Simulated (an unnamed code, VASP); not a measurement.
# One calculation of SrO, two programs

Contents of INCAR:

```
  PREC = Accurate
  ENCUT = 520
  EDIFF = 1E-6
  ISMEAR = 0
  SIGMA = 0.05
  LREAL = Auto
  LASPH = T
  NELM = 80
  ALGO = Normal
  ISIF = 2
  LWAVE = F
  LCHARG = T
  LDIPOL = T
  IDIPOL = 3
  DIPOL = 0.5 0.5 0.455
  GGA = PE
  IVDW = 12
  LELF = T
  LVHAR = T
  LVACPOTAV = T
  NBANDS = 114
```

KPOINTS

```
regular mesh
0
Gamma
  2 2 1
```

Contents of POSCAR:

```
SrO
1.0
    7.2816362033      0.0000000000      0.0000000000
    0.0000000000      7.2816362033      0.0000000000
    0.0000000000      0.0000000000     23.1488943375
Sr O
12 12
Direct
    0.2500000000      0.2500000000      0.3455888598
    0.2500000000      0.7500000000      0.3455888598
    0.7500000000      0.2500000000      0.3455888598
    0.7500000000      0.7500000000      0.3455888598
    0.4999344648      0.4997728493      0.4551921204
    0.4999558322      0.0000885035      0.4551096705
    0.0000703139      0.4997664506      0.4551654672
    0.0000602053      0.0001025424      0.4550134349
    0.7504138049      0.7505168761      0.5655348116
    0.7506472292      0.2492132708      0.5658085980
    0.2496611600      0.7505528647      0.5655678348
    0.2492482077      0.2489756954      0.5660121704
    0.5000000000      0.5000000000      0.3455888598
    0.5000000000      0.0000000000      0.3455888598
    0.0000000000      0.5000000000      0.3455888598
    0.0000000000      0.0000000000      0.3455888598
    0.7501245643      0.7499324567      0.4555900731
    0.7499783044      0.2500114607      0.4556695356
    0.2499246486      0.7499246352      0.4556133650
    0.2500738338      0.2500062949      0.4556138906
    0.0001473340      0.0003661357      0.5633947355
    0.0000916228      0.4998544409      0.5634107830
    0.5000269613      0.0000962388      0.5631419306
    0.5005018587      0.5016391200      0.5637760660
```

Input for the unnamed code:

```yaml
crystal:
  lattice:
    - [7.2816362033, 0.0, 0.0]
    - [0.0, 7.2816362033, 0.0]
    - [0.0, 0.0, 23.1488943375]
  atoms:
    - { symbol: Sr, position: [0.25, 0.25, 0.3455888598] }
    - { symbol: Sr, position: [0.25, 0.75, 0.3455888598] }
    - { symbol: Sr, position: [0.75, 0.25, 0.3455888598] }
    - { symbol: Sr, position: [0.75, 0.75, 0.3455888598] }
    - { symbol: O, position: [0.5, 0.5, 0.3455888598] }
    - { symbol: O, position: [0.5, 0.0, 0.3455888598] }
    - { symbol: O, position: [0.0, 0.5, 0.3455888598] }
    - { symbol: O, position: [0.0, 0.0, 0.3455888598] }
    - { symbol: Sr, position: [0.4999344648, 0.4997728493, 0.4551921204] }
    - { symbol: Sr, position: [0.4999558322, 8.85035e-05, 0.4551096705] }
    - { symbol: Sr, position: [7.03139e-05, 0.4997664506, 0.4551654672] }
    - { symbol: Sr, position: [6.02053e-05, 0.0001025424, 0.4550134349] }
    - { symbol: O, position: [0.7501245643, 0.7499324567, 0.4555900731] }
    - { symbol: O, position: [0.7499783044, 0.2500114607, 0.4556695356] }
    - { symbol: O, position: [0.2499246486, 0.7499246352, 0.455613365] }
    - { symbol: O, position: [0.2500738338, 0.2500062949, 0.4556138906] }
    - { symbol: Sr, position: [0.7504138049, 0.7505168761, 0.5655348116] }
    - { symbol: Sr, position: [0.7506472292, 0.2492132708, 0.565808598] }
    - { symbol: Sr, position: [0.24966116, 0.7505528647, 0.5655678348] }
    - { symbol: Sr, position: [0.2492482077, 0.2489756954, 0.5660121704] }
    - { symbol: O, position: [0.000147334, 0.0003661357, 0.5633947355] }
    - { symbol: O, position: [9.16228e-05, 0.4998544409, 0.563410783] }
    - { symbol: O, position: [0.5000269613, 9.62388e-05, 0.5631419306] }
    - { symbol: O, position: [0.5005018587, 0.50163912, 0.563776066] }
basis:
  ecutwfc: 420
kpoints:
  mp_grid: { grid: [2, 2, 1] }
hamiltonian:
  xc: pbe
  dispersion: d3bj
scf:
  occupations: { method: gaussian, width: 0.05 }
output:
  forces: true
  eigenvalues: true
  write_density: true
  volumetric_format: npy
efield:
  axis: 3
  dipole_correction: true
  ramp_width: 0.04
```

Alike in both runs: task single point; functional PBE; dispersion D3(BJ); k mesh 2 × 2 × 1; occupations gaussian, width 0.05 eV; no spin polarisation.

|  | VASP | unnamed code |
| --- | --- | --- |
| version | VASP 6.6.1 | unnamed code |
| potentials or method | VASP PAW PBE potentials, release 64 (Sr_sv, O) | scalar-relativistic, plane waves, PAW |
| plane-wave cutoff (eV) | 520 | 420 |
| valence electrons in the cell | 192 | 192 |

|  | VASP | unnamed code | unnamed code less VASP |
| --- | --- | --- | --- |
| gap on the k mesh at the Fermi level (eV) | 2.31 | 2.33 | +0.018 |
| least direct gap on the mesh (eV) | 2.31 | 2.33 | +0.018 |
| rms of the force components (eV/Å) | 0.088 | 0.087 | -0.0013 |

The k mesh is coarse, so the values compare programs but aren't converged.

Run times:

- unnamed code: 14 s of wall time on 4 threads of an Arm Neoverse V2, started by `dft run input.yaml --threads 4 --pin off --max-ram 10240MiB --backend cpu --events-out ev --progress --plain --runs-dir out`.

Each time is that of a single run on a host shared with other jobs, which can slow it. A run may also have computed things that aren't shown. The unnamed code was a development build. These times show the scale of the cost.
